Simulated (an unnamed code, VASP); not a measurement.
MnO2 in VASP and in the unnamed code

```
Mn O
1.0
     2.91260    0.00000    0.00000
    -1.45630    2.52239    0.00000
     0.00000    0.00000    4.69162
Mn O
1 2
Direct
  0.00000 0.00000 0.50000
  0.33333 0.66667 0.70629
  0.66667 0.33333 0.29371
```

Change from the starting cell: volume scaled by 1.06.

Alike in both runs: task single point; functional LDA; k mesh 11 × 11 × 6; occupations fermi-dirac, width 0.05 eV; collinear spin.

|  | VASP | unnamed code |
| --- | --- | --- |
| version | VASP 6.6.1 | unnamed code |
| potentials or method | VASP PAW LDA potentials, release 64 (Mn_pv, O), cutoff 520 eV | all-electron LAPW, scalar-relativistic |

```csv
,VASP,unnamed code,unnamed code less VASP
gap on the k mesh at the Fermi level (eV),0.52,0.65,+0.136
least direct gap on the mesh (eV),0.57,0.71,+0.140
pressure (GPa),-17.4,-18.0,-0.58
"traceless stress, the component that is largest in VASP (GPa)",4.98,5.21,+0.234
rms of the force components (eV/Å),0.569,0.599,+0.0295
net moment per atom (μB),1.00,1.00,0.000
size of the moment on the site where the two differ most (μB),2.84,2.77,-0.069
```

LDA's correlation is that of Perdew and Zunger in VASP and of Perdew and Wang (1992) in the unnamed code. Site moments also hang on the region over which each program counts them. Atom by atom the forces differ by 0.029 eV/Å (rms over components). The unnamed code ran all-electron here, and VASP with PAW potentials.

Time and hardware:

- unnamed code: 14 s of wall time on 4 threads of an Arm Neoverse V2, started by `dft run input.yaml --threads 4 --pin off --max-ram 12288MiB --backend cpu --events-out ev --progress --plain --runs-dir out`.

Each time is that of a single run on a host shared with other jobs, which can slow it. A run may also have computed things that aren't shown. The unnamed code was a development build. These times show the scale of the cost.
